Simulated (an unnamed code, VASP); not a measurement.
Two plane-wave programs on SnS2

```xyz
36
Lattice="-5.4585 3.1515 5.8680 5.4585 -3.1515 5.8680 5.4585 9.4544 -17.6040" Properties=species:S:1:pos:R:3 pbc="T T T"
Sn    0.0000    0.0000    0.0000
Sn    0.0000    0.0000    5.8680
Sn   -1.8195    3.1515    0.0000
Sn    3.6390    0.0000    0.0000
Sn    1.8195    3.1515   -5.8680
Sn    1.8195    3.1515    0.0000
Sn    0.0000    6.3029   -5.8680
Sn    5.4585    3.1515   -5.8680
Sn    3.6390    6.3029  -11.7360
Sn    3.6390    6.3029   -5.8680
Sn    1.8195    9.4544  -11.7360
Sn    7.2780    6.3029  -11.7360
S     0.0000    2.1010    1.4670
S     0.0000    2.1010    7.3350
S    -1.8195    5.2524    1.4670
S     3.6390    2.1010    1.4670
S     1.8195    5.2524   -4.4010
S     1.8195    5.2524    1.4670
S     0.0000    8.4039   -4.4010
S     5.4585    5.2524   -4.4010
S     3.6390    8.4039  -10.2690
S     3.6390    8.4039   -4.4010
S    -3.6390    2.1010    7.3350
S     1.8195   -1.0505    7.3350
S     1.8195    1.0505    4.4010
S     1.8195    1.0505   -1.4670
S     5.4585    1.0505   -1.4670
S     0.0000    4.2020   -1.4670
S     3.6390    4.2020   -1.4670
S     3.6390    4.2020   -7.3350
S     7.2780    4.2020   -7.3350
S     1.8195    7.3534   -7.3350
S     5.4585    7.3534   -7.3350
S     5.4585    7.3534  -13.2030
S     3.6390   -2.1010    4.4010
S    -1.8195    1.0505    4.4010
```

Alike in both runs: task electric field gradients; functional PBEsol; k mesh 4 × 4 × 4; no spin polarisation.

|  | VASP | unnamed code |
| --- | --- | --- |
| version | VASP 6.6.1 | unnamed code |
| potentials or method | VASP PAW PBE potentials, release 64 (Sn_d, S) | plane-wave PAW, scalar-relativistic |
| plane-wave cutoff (eV) | 400 | 420 |
| occupations | gaussian, width 0.01 eV | fixed |
| valence electrons in the cell | 312 | 312 |

VASP gave:

```
gap on the k mesh at the Fermi level (eV)            : 1.38
rms of the force components (eV/Å)                   : 0.048
size of Vzz on the site where it differs most (V/Å²) : 10.4
```

Problem. What did the unnamed code give for the same quantities?

Solution. gap on the k mesh at the Fermi level (eV): 1.36; rms of the force components (eV/Å): 0.047; size of Vzz on the site where it differs most (V/Å²): 8.3.

VASP's potentials were made for PBE, not for PBEsol, and the unnamed code warns of the same on its side. Atom by atom the forces differ by 0.001 eV/Å (rms over components).

Cost of the runs:

|  | VASP | unnamed code |
| --- | --- | --- |
| wall time | not given | 27 min |
| run on | 1 MPI rank | 3 threads |
| processor | Intel Xeon Platinum 8481C (Sapphire Rapids) | Intel Xeon at 2.6 GHz (Ice Lake) |
| GPUs | 1 NVIDIA H100 GPU | none |
| launch command | `mpirun -np 1 vasp_std > vasp.out` | `dft run input.yaml --threads 3 --pin off --max-ram 5120MiB --backend cpu --events-out ev --progress --plain --runs-dir out` |

Each run was timed once on a host shared with other jobs, which can slow it. A run may also have computed things that aren't shown. The unnamed code was a development build.
